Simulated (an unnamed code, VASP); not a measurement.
Two plane-wave programs on SnPb2Se3

```
CELL_PARAMETERS angstrom
4.36081 0.00000 0.00000
0.00000 7.55314 0.00000
0.00000 0.00000 10.68836
ATOMIC_POSITIONS crystal
Sn 0.00000 0.00000 0.00000
Sn 0.50000 0.50000 0.00000
Pb 0.00000 0.33333 0.66943
Pb 0.50000 0.83333 0.66943
Pb 0.50000 0.16667 0.33057
Pb 0.00000 0.66667 0.33057
Se 0.50000 0.16667 0.83994
Se 0.00000 0.66667 0.83994
Se 0.00000 0.00000 0.50000
Se 0.50000 0.50000 0.50000
Se 0.00000 0.33333 0.16006
Se 0.50000 0.83333 0.16006
```

Alike in both runs: task single point; functional PBE; k mesh 6 × 4 × 2; occupations gaussian, width 0.2 eV; no spin polarisation.

|  | VASP | unnamed code |
| --- | --- | --- |
| version | VASP 6.6.1 | unnamed code |
| potentials or method | VASP PAW PBE potentials, release 64 (Sn_d, Pb_d, Se) | scalar-relativistic, plane waves, PAW |
| plane-wave cutoff (eV) | 520 | 420 |
| valence electrons in the cell | 120 | 180 |

|  | VASP | unnamed code | unnamed code less VASP |
| --- | --- | --- | --- |
| gap on the k mesh at the Fermi level (eV) | 0.12 | 0.12 | -0.003 |
| least direct gap on the mesh (eV) | 0.12 | 0.12 | -0.003 |
| pressure (GPa) | -0.1 | -0.1 | +0.01 |

VASP's potentials hold 120 valence electrons a cell and the unnamed code's 180, so a difference there can come from the potentials and not from the codes.

Neither program's run includes spin-orbit coupling.

Run times:

- unnamed code: 12 s of wall time on 4 threads of an Arm Neoverse V2, started by `dft run input.yaml --threads 4 --pin off --max-ram 8192MiB --backend cpu --events-out ev --progress --plain --runs-dir out`.

Each time is that of a single run on a host shared with other jobs, which can slow it. A run may also have computed things that aren't shown. The unnamed code was a development build. These times show the scale of the cost.
